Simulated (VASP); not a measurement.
# ZnCu2SnS4 (I-4) in VASP: notebook

Aim: see how the results for ZnCu2SnS4 move with the level of theory and the settings. Levels: LDA, PBEsol, PBE. Tasks: single point.

Program: VASP 6.6.1. These are calculated values, not measurements. Logs are shortened: lines on timing, memory, paths and dates and some standing lists are left out, and cuts for length are marked.

### Step 1. The cell of the first run

It takes space group I-4 (No. 82, tetragonal). The conventional cell has a = 5.319 Å, b = 5.319 Å, c = 10.639 Å, α = 90.00°, β = 90.00°, γ = 90.00°. Within 3.0 Å of Zn (site symmetry -4) lie 4 S at 2.30 Å. Cu (site symmetry -4) has 4 S at 2.25 Å within 3.0 Å. Within 3.0 Å of Cu (site symmetry -4) lie 4 S at 2.25 Å. Sn (site symmetry -4) has 4 S at 2.43 Å within 3.2 Å. Within 3.0 Å of S (site symmetry 1) lie 2 Cu at 2.25 Å and 1 Zn at 2.30 Å and 1 Sn at 2.43 Å.

### Step 2. Single point, LDA

Contents of INCAR:

```
SYSTEM = ZnCu2SnS4
PREC = Accurate
ENCUT = 520
EDIFF = 1E-6
ISMEAR = -1
SIGMA = 0.02
LREAL = .False.
LASPH = .True.
NELM = 100
ALGO = Normal
ISIF = 2
LWAVE = .False.
LCHARG = .False.
GGA = CA
NBANDS = 46
```

Contents of KPOINTS:

```
Automatic mesh
0
Gamma
  6 6 6
  0 0 0
```

Contents of POSCAR:

```
ZnCu2SnS4
1.0
   -2.6594670521      2.6594670521      5.3195673946
    2.6594670521     -2.6594670521      5.3195673946
    2.6594670521      2.6594670521     -5.3195673946
Zn Cu Sn S
1 2 1 4
Direct
    0.2500000000      0.7500000000      0.5000000000
    0.0000000000      0.0000000000      0.0000000000
    0.7500000000      0.2500000000      0.5000000000
    0.5000000000      0.5000000000      0.0000000000
    0.3698658053      0.8999280049      1.0091363466
    0.1000719951      0.1092083417      0.4699378004
    0.8907916583      0.3607294587     -0.0091363466
    0.6392705413      0.6301341947      0.5300621996
```

Potentials or basis: VASP PAW LDA potentials, release 64 (Zn, Cu, Sn_d, S).

Run with:

```bash
$ cat potpaw_LDA.64/Zn/POTCAR potpaw_LDA.64/Cu/POTCAR potpaw_LDA.64/Sn_d/POTCAR potpaw_LDA.64/S/POTCAR > POTCAR
$ mpirun -np 1 vasp_std > vasp.out
```

OUTCAR:

```text
SYSTEM = ZnCu2SnS4
   PREC = Accurate
   ENCUT = 520
   EDIFF = 1E-6
   ISMEAR = -1
   LREAL = .False.
   LASPH = .True.
   NELM = 100
   ISIF = 2
   GGA = CA

 ion  position               nearest neighbor table
   1  0.250  0.750  0.500-   6 2.30   8 2.30   7 2.30   5 2.30
   2  0.000  0.000  0.000-   6 2.25   5 2.25   7 2.25   8 2.25
   3  0.750  0.250  0.500-   7 2.25   8 2.25   5 2.25   6 2.25
   4  0.500  0.500  0.000-   5 2.43   6 2.43   7 2.43   8 2.43
   5  0.370  0.900  0.009-   3 2.25   2 2.25   1 2.30   4 2.43
   6  0.100  0.109  0.470-   3 2.25   2 2.25   1 2.30   4 2.43
   7  0.891  0.361  0.991-   3 2.25   2 2.25   1 2.30   4 2.43
   8  0.639  0.630  0.530-   3 2.25   2 2.25   1 2.30   4 2.43

  LATTYP: Found a body centered tetragonal cell.
 ALAT       =     5.3189341042
 C/A-ratio  =     2.0002381268

  Lattice vectors:

 A1 = (  -2.6594670521,   2.6594670521,   5.3195673946)
 A2 = (   2.6594670521,  -2.6594670521,   5.3195673946)
 A3 = (   2.6594670521,   2.6594670521,  -5.3195673946)

Analysis of symmetry for initial positions (statically):
=====================================================================
 Subroutine PRICEL returns:
 Original cell was already a primitive cell.

 Routine SETGRP: Setting up the symmetry group for a
 body centered tetragonal supercell.

 Subroutine GETGRP returns: Found  4 space group operations
 (whereof  4 operations were pure point group operations)
 out of a pool of 16 trial point group operations.

The static configuration has the point symmetry S_4 .

Analysis of symmetry for dynamics (positions and initial velocities):
=====================================================================
 Subroutine PRICEL returns:
 Original cell was already a primitive cell.

 Routine SETGRP: Setting up the symmetry group for a
 body centered tetragonal supercell.

 Subroutine GETGRP returns: Found  4 space group operations
 (whereof  4 operations were pure point group operations)
 out of a pool of 16 trial point group operations.

The dynamic configuration has the point symmetry S_4 .

 Subroutine INISYM returns: Found  4 space group operations
 (whereof  4 operations are pure point group operations),
 and found     1 'primitive' translations

----------------------------------------------------------------------------------------

                                     Primitive cell

  volume of cell :     150.4962

  direct lattice vectors                    reciprocal lattice vectors
    -2.659467052  2.659467052  5.319567395     0.000000000  0.188007593  0.093992606
     2.659467052 -2.659467052  5.319567395     0.188007593  0.000000000  0.093992606
     2.659467052  2.659467052 -5.319567395     0.188007593  0.188007593  0.000000000

  length of vectors
     6.514854355  6.514854355  6.514854355     0.210193875  0.210193875  0.265882888

  position of ions in fractional coordinates (direct lattice)
     0.250000000  0.750000000  0.500000000
     0.000000000  0.000000000  0.000000000
     0.750000000  0.250000000  0.500000000
     0.500000000  0.500000000  0.000000000
     0.369865805  0.899928005  0.009136347
     0.100071995  0.109208342  0.469937800
     0.890791658  0.360729459  0.990863653
     0.639270541  0.630134195  0.530062200

  ion indices of the primitive-cell ions
   primitive index   ion index
                 1           1
                 2           2
                 3           3
                 4           4
                 5           5
                 6           6
                 7           7
                 8           8

----------------------------------------------------------------------------------------

 KPOINTS: Automatic mesh

Automatic generation of k-mesh.
 Grid dimensions read from file:
 generate k-points for:    6    6    6

 Generating k-lattice:

  Cartesian coordinates                     Fractional coordinates (reciprocal lattice)
     0.000000000  0.031334599  0.015665434     0.166666667  0.000000000 -0.000000000
     0.031334599  0.000000000  0.015665434     0.000000000  0.166666667 -0.000000000
     0.031334599  0.031334599  0.000000000     0.000000000  0.000000000  0.166666667

  Length of vectors
     0.035032312  0.035032312  0.044313815

  Shift w.r.t. Gamma in fractional coordinates (k-lattice)
     0.000000000  0.000000000  0.000000000

 Subroutine IBZKPT returns following result:
 ===========================================

 Found     36 irreducible k-points:

 Following reciprocal coordinates:
            Coordinates               Weight
  0.000000  0.000000  0.000000      1.000000
  0.166667  0.000000 -0.000000      8.000000
  0.333333 -0.000000  0.000000      8.000000
  0.500000  0.000000 -0.000000      4.000000
  0.166667  0.166667 -0.000000      8.000000
  0.333333  0.166667  0.000000      8.000000
[... 16 lines left out ...]
  0.333333 -0.333333  0.166667      4.000000
 -0.166667  0.333333  0.166667      8.000000
 [... further k-points ...]
   k-points           NKPTS =     36   k-points in BZ     NKDIM =     36   number of bands    NBANDS=     46
   number of dos      NEDOS =    301   number of ions     NIONS =      8
   total plane-waves  NPLWV = 110592
   dimension x,y,z NGX =    48 NGY =   48 NGZ =   48
   dimension x,y,z NGXF=    96 NGYF=   96 NGZF=   96
   ions per type =               1   2   1   4
   NGX,Y,Z   is equivalent  to a cutoff of  12.25, 12.25, 12.25 a.u.
   NGXF,Y,Z  is equivalent  to a cutoff of  24.50, 24.50, 24.50 a.u.
 SYSTEM =  ZnCu2SnS4
   PREC   = accura    normal or accurate (medium, high low for compatibility)
   ISTART =      0    job   : 0-new  1-cont  2-samecut
   ICHARG =      2    charge: 1-file 2-atom 10-const
   ISPIN  =      1    spin polarized calculation?
   LNONCOLLINEAR =      F non collinear calculations
   LSORBIT =      F    spin-orbit coupling
   LASPH  =      T    aspherical Exc in radial PAW
   ENCUT  =  520.0 eV  38.22 Ry    6.18 a.u.  12.11 12.11 12.11*2*pi/ulx,y,z
   NELM   =    100;   NELMIN=  2; NELMDL= -5     # of ELM steps
   EDIFF  = 0.1E-05   stopping-criterion for ELM
   LREAL  =      F    real-space projection
   EDIFFG = 0.1E-04   stopping-criterion for IOM
   NSW    =      0    number of steps for IOM
   IBRION =     -1    ionic relax: 0-MD 1-quasi-New 2-CG
   NFREE  =      0    steps in history (QN), initial steepest desc. (CG)
   ISIF   =      2    stress and relaxation
   ISYM   =      2    0-nonsym 1-usesym 2-fastsym
   POTIM  = 0.5000    time-step for ionic-motion
   TEBEG  =    0.0;   TEEND  =   0.0 temperature during run
   PSTRESS=    0.0 pullay stress
   NELECT =      72.0000    total number of electrons
   NUPDOWN=      -1.0000    fix difference up-down
   EMIN   =  10.00;   EMAX   =-10.00  energy-range for DOS
   EFERMI =   0.00;   METHOD = LEGACY
   ISMEAR =    -1;   SIGMA  =   0.02  broadening in eV -4-tet -1-fermi 0-gaus
   EFERMI_NEDOS =   21; number of points for ismear=-14 and -15
   IALGO  =     38    algorithm
   IMIX   =      4    mixing-type and parameters
     AMIX     =   0.40;   BMIX     =  1.00
     AMIX_MAG =   1.60;   BMIX_MAG =  1.00
  volume/ion in A,a.u.               =      18.81       126.95
  Fermi-wavevector in a.u.,A,eV,Ry     =   1.280395  2.419595 22.305530  1.639410
  Thomas-Fermi vector in A             =   2.412825
   LORBIT       =      0    0 simple, 1 ext, 2 COOP (PROOUT), +10 PAW based schemes
   GGA     = CA    functional components
   LHFCALC =     F    Hartree Fock is set to
   AEXX    =    0.0000 exact exchange contribution
   IVDW    =     0    specifies the selected vdW correction
   LEPSILON=     F    determine dielectric tensor
   LRPA    =     F    only Hartree local field effects (RPA)
 non-spin polarized calculation
  energy-cutoff  :      520.00
  volume of cell :      150.50
 maximum number of plane-waves:      4072
   NGX = 25   NGY = 25   NGZ = 25

 number of electron      72.0000016 magnetization

 Free energy of the ion-electron system (eV)
  ---------------------------------------------------
  ext. energy  EPLUGINS =         0.00000000
  ---------------------------------------------------
  free energy    TOTEN  =       -38.45448368 eV

  energy without entropy =      -38.45445886  energy(sigma->0) =      -38.45447127

 E-fermi :   5.4633     XC(G=0): -10.4632

 val. band max:        5.3700093067   @ k =   0.0000   0.0000   0.0000
 cond. band min:       5.5523123475   @ k =   0.0000   0.0000   0.0000
 fundamental gap:      0.1823030409
 Fermi energy:         5.4632909390

 k-point     1 :       0.0000    0.0000    0.0000
  band No.  band energies     occupation
      1     -16.8689      2.00000
      2     -16.8644      2.00000
      3     -16.8644      2.00000
      4     -16.7788      2.00000
      5     -16.7740      2.00000
      6      -9.4736      2.00000
[... 38 lines left out ...]
     45      10.6499      0.00000
     46      11.3236      0.00000

 k-point     2 :       0.1667    0.0000   -0.0000
  band No.  band energies     occupation
      1     -16.8690      2.00000
      2     -16.8646      2.00000
      3     -16.8644      2.00000
      4     -16.7786      2.00000
      5     -16.7739      2.00000
      6      -9.3675      2.00000
[... 38 lines left out ...]
     45      10.7737      0.00000
     46      11.1965      0.00000

 k-point     3 :       0.3333   -0.0000    0.0000
  band No.  band energies     occupation
      1     -16.8694      2.00000
      2     -16.8649      2.00000
      3     -16.8643      2.00000
      4     -16.7782      2.00000
      5     -16.7737      2.00000
      6      -9.0736      2.00000
[... 1018 lines left out ...]
     45      11.2110      0.00000
     46      11.4667      0.00000

 k-point    24 :      -0.1667    0.3333    0.1667
  band No.  band energies     occupation
      1     -16.8696      2.00000
      2     -16.8651      2.00000
      3     -16.8643      2.00000
      4     -16.7780      2.00000
      5     -16.7735      2.00000
      6      -8.7970      2.00000
[... 38 lines left out ...]
     45      11.3021      0.00000
     46      11.6446      0.00000

 [... further k-points ...]

------------------------ aborting loop because EDIFF is reached ----------------------------------------

  FORCE on cell =-STRESS in cart. coord.  units (eV):
  Direction    XX          YY          ZZ          XY          YZ          ZX
  --------------------------------------------------------------------------------------
  -------------------------------------------------------------------------------------
  Total        0.1533051      0.1533051      0.1797031     -0.0000000      0.0000000      0.0000000
  in kB        1.6320803      1.6320803      1.9131131     -0.0000003      0.0000000      0.0000000
  external PRESSURE =       1.7257579 kB  Pullay stress =       0.0000000 kB

 VOLUME and BASIS-vectors are now :
 -----------------------------------------------------------------------------
  energy-cutoff  :      520.00
  volume of cell :      150.50
      direct lattice vectors                 reciprocal lattice vectors
    -2.659467052  2.659467052  5.319567395     0.000000000  0.188007593  0.093992606
     2.659467052 -2.659467052  5.319567395     0.188007593  0.000000000  0.093992606
     2.659467052  2.659467052 -5.319567395     0.188007593  0.188007593  0.000000000

 POSITION                                       TOTAL-FORCE (eV/Angst)
 -----------------------------------------------------------------------------------
      2.65947      0.00000      2.65978        -0.000000      0.000000      0.000000
      0.00000      0.00000      0.00000        -0.000000     -0.000000      0.000000
      0.00000      2.65947      2.65978        -0.000000     -0.000000      0.000000
      0.00000      0.00000      5.31957        -0.000000      0.000000      0.000000
      1.43398     -1.38539      6.70615        -0.027720      0.018834     -0.020246
      1.27408      1.22549     -1.38658         0.018834      0.027720      0.020246
      1.22549      4.04485      1.38658         0.027720     -0.018834     -0.020246
      1.38539      1.43398      3.93298        -0.018834     -0.027720      0.020246
 -----------------------------------------------------------------------------------
    total drift:                               -0.000003     -0.000004     -0.000003

  FREE ENERGIE OF THE ION-ELECTRON SYSTEM (eV)
  ---------------------------------------------------
  free  energy   TOTEN  =       -38.4544836769 eV

  energy  without entropy=      -38.4544588595  energy(sigma->0) =      -38.45447127
```

Wall time 8.3 min (1 thread of Intel Xeon 8481C, shared host); peak memory 0.42 GiB.

What came out:

| Item | Value |
| --- | --- |
| Free energy | -38.4545 eV |
| Pressure | 0.2 GPa |
| Largest force | 0.039 eV/Å |
| Band gap on the k mesh | 0.18 eV |

Forces in eV/Å, atoms in the order of the input:
```
Zn   0.000  0.000  0.000
Cu   0.000  0.000  0.000
Cu   0.000  0.000  0.000
Sn   0.000  0.000  0.000
S   -0.028  0.019 -0.020
S    0.019  0.028  0.020
S    0.028 -0.019 -0.020
S   -0.019 -0.028  0.020
```

Levels at points of the mesh, in eV from the valence-band top:
```csv
k point,band 33,band 34,band 35,band 36,band 37,band 38,band 39,band 40
"(0.00, 0.00, 0.00)",-1.80,-0.04,-0.04,0.00,0.18,1.75,2.69,3.61
"(0.50, 0.00, 0.00)",-1.41,-1.39,-1.27,-0.63,1.63,2.98,3.26,4.02
"(0.50, 0.50, 0.00)",-0.97,-0.87,-0.65,-0.49,0.54,2.29,3.04,3.97
"(0.50, 0.50, 0.50)",-1.36,-1.36,-1.07,-1.07,1.18,1.79,1.79,2.12
```

Caveat: semilocal functionals underestimate gaps, and a narrow one can read as zero; spin-orbit coupling is left out, which moves the levels of the heavy elements. A k mesh can miss the band edges.

### Step 3. Single point, PBEsol

This run uses another cell than the first one, of 19.41 Å³/atom.

Contents of INCAR:

```
PREC = Accurate
ENCUT = 520
EDIFF = 1E-6
ISMEAR = -1
SIGMA = 0.02
LREAL = F
LASPH = T
NELM = 60
ALGO = Normal
ISIF = 2
LWAVE = F
LCHARG = T
GGA = PS
LELF = T
LVHAR = T
NBANDS = 46
```

Contents of KPOINTS:

```
regular mesh
0
Gamma
  6 6 6
```

Contents of POSCAR:

```
ZnCu2SnS4
1.0
   -2.6870930324      2.6870930324      5.3755034704
    2.6870930324     -2.6870930324      5.3755034704
    2.6870930324      2.6870930324     -5.3755034704
Zn Cu Sn S
1 2 1 4
Direct
    0.2500000000      0.7500000000      0.5000000000
    0.0000000000      0.0000000000      0.0000000000
    0.7500000000      0.2500000000      0.5000000000
    0.5000000000      0.5000000000      0.0000000000
    0.3703752205      0.8984447175      1.0089500127
    0.1015552825      0.1105052952      0.4719305030
    0.8894947048      0.3614252078     -0.0089500127
    0.6385747922      0.6296247795      0.5280694970
```

Potentials or basis: VASP PAW PBE potentials, release 64 (Zn, Cu, Sn_d, S).

Run with:

```bash
$ cat potpaw_PBE.64/Zn/POTCAR potpaw_PBE.64/Cu/POTCAR potpaw_PBE.64/Sn_d/POTCAR potpaw_PBE.64/S/POTCAR > POTCAR
$ mpirun -np 1 vasp_std > vasp.out
```

Run time: 12 min. Hardware: 1 thread of Intel Xeon 8481C, shared host; peak memory 0.51 GiB.

Results (log left out):

```yaml
Free_energy: -35.8232 eV
Pressure: 0.2 GPa
Largest_force: 0.036 eV/Å
Band_gap_on_the_k_mesh: 0.13 eV
```

Forces in eV/Å, atoms in the order of the input:
```
Zn   0.000  0.000  0.000
Cu   0.000  0.000  0.000
Cu   0.000  0.000  0.000
Sn   0.000  0.000  0.000
S   -0.028  0.016 -0.017
S    0.016  0.028  0.017
S    0.028 -0.016 -0.017
S   -0.016 -0.028  0.017
```

Levels at points of the mesh, in eV from the valence-band top:
```
           k point  band 33  band 34  band 35  band 36  band 37  band 38  band 39  band 40
(0.00, 0.00, 0.00)    -1.65    -0.05    -0.05     0.00     0.13     1.79     2.67     3.61
(0.50, 0.00, 0.00)    -1.30    -1.27    -1.16    -0.58     1.57     2.99     3.24     4.01
(0.50, 0.50, 0.00)    -0.90    -0.80    -0.59    -0.45     0.52     2.26     3.04     3.96
(0.50, 0.50, 0.50)    -1.27    -1.27    -0.97    -0.97     1.18     1.83     1.83     2.17
```

Caveat: semilocal functionals underestimate gaps, and a narrow one can read as zero; the PAW data sets were made with another functional, which shifts forces and pressure a little; spin-orbit coupling is left out, which moves the levels of the heavy elements. A k mesh can miss the band edges.

### Step 4. Single point, PBE

This run uses another cell than the first one, of 19.83 Å³/atom.

Contents of INCAR:

```
PREC = Accurate ; ENCUT = 520
EDIFF = 1E-7 ; ISMEAR = -1
SIGMA = 0.02 ; LREAL = F
LASPH = T ; NELM = 60
ALGO = Normal ; ISIF = 2
LWAVE = F ; LCHARG = F
GGA = PE ; NBANDS = 46
```

Contents of KPOINTS:

```
Automatic mesh
0
Gamma
  6 6 6
```

Contents of POSCAR:

```
ZnCu2SnS4
1.0
   -2.7070239496      2.7070239496      5.4111011227
    2.7070239496     -2.7070239496      5.4111011227
    2.7070239496      2.7070239496     -5.4111011227
Zn Cu Sn S
1 2 1 4
Direct
    0.2500000000      0.7500000000      0.5000000000
    0.0000000000      0.0000000000      0.0000000000
    0.7500000000      0.2500000000      0.5000000000
    0.5000000000      0.5000000000      0.0000000000
    0.3713035236      0.8934250857      1.0064641691
    0.1065749143      0.1130390835      0.4778784379
    0.8869609165      0.3648393545     -0.0064641691
    0.6351606455      0.6286964764      0.5221215621
```

Run with:

```bash
$ cat potpaw_PBE.64/Zn/POTCAR potpaw_PBE.64/Cu/POTCAR potpaw_PBE.64/Sn_d/POTCAR potpaw_PBE.64/S/POTCAR > POTCAR
$ mpirun -np 1 vasp_std > vasp.out
```

Wall time 16 min (1 thread of Intel Xeon 8481C, shared host); peak memory 0.52 GiB.

Results (log left out):

| Item | Value |
| --- | --- |
| Free energy | -32.5579 eV |
| Pressure | 2.4 GPa |
| Largest force | 0.137 eV/Å |
| Band gap on the k mesh | 0.21 eV |

Forces in eV/Å, atoms in the order of the input:
```
Zn   0.000  0.000  0.000
Cu   0.000  0.000  0.000
Cu   0.000  0.000  0.000
Sn   0.000  0.000  0.000
S    0.117 -0.049  0.051
S   -0.049 -0.117 -0.051
S   -0.117  0.049  0.051
S    0.049  0.117 -0.051
```

Levels at points of the mesh, in eV from the valence-band top:
```tsv
k point	band 33	band 34	band 35	band 36	band 37	band 38	band 39	band 40
(0.00, 0.00, 0.00)	-1.49	-0.07	-0.07	0.00	0.21	1.96	2.78	3.71
(0.50, 0.00, 0.00)	-1.20	-1.14	-1.05	-0.52	1.62	3.11	3.30	4.12
(0.50, 0.50, 0.00)	-0.82	-0.72	-0.52	-0.42	0.64	2.31	3.13	4.07
(0.50, 0.50, 0.50)	-1.17	-1.13	-0.88	-0.88	1.30	2.00	2.00	2.34
```

Caveat: semilocal functionals underestimate gaps, and a narrow one can read as zero; spin-orbit coupling is left out, which moves the levels of the heavy elements. A k mesh can miss the band edges.

### Step 5. Overview

| level | potentials or basis | cell | gap on the mesh (eV) | pressure (GPa) | largest force (eV/Å) |
| --- | --- | --- | --- | --- | --- |
| LDA | VASP PAW LDA potentials, release 64 (Zn, Cu, Sn_d, S) | a = 6.515 Å, angles 131.8, 131.8, 70.5°, 8 atoms, atomic positions A | 0.18 | 0.2 | 0.04 |
| PBEsol | VASP PAW PBE potentials, release 64 (Zn, Cu, Sn_d, S) | a = 6.583 Å, angles 131.8, 131.8, 70.5°, 8 atoms, atomic positions B | 0.13 | 0.2 | 0.04 |
| PBE | VASP PAW PBE potentials, release 64 (Zn, Cu, Sn_d, S) | a = 6.628 Å, angles 131.8, 131.8, 70.6°, 8 atoms, atomic positions C | 0.21 | 2.4 | 0.14 |

Alike in all rows: task single point; no spin polarisation; k mesh 6 × 6 × 6; cutoff (eV) 520; smearing fermi-dirac 0.02 eV.

Caveats: semilocal functionals underestimate gaps, and a narrow one can read as zero; spin-orbit coupling is left out, which moves the levels of the heavy elements; the PAW data sets were made with another functional, which shifts forces and pressure a little (at least some runs).

Total energies depend on the potentials used, so only differences within one code and one set of settings carry meaning.
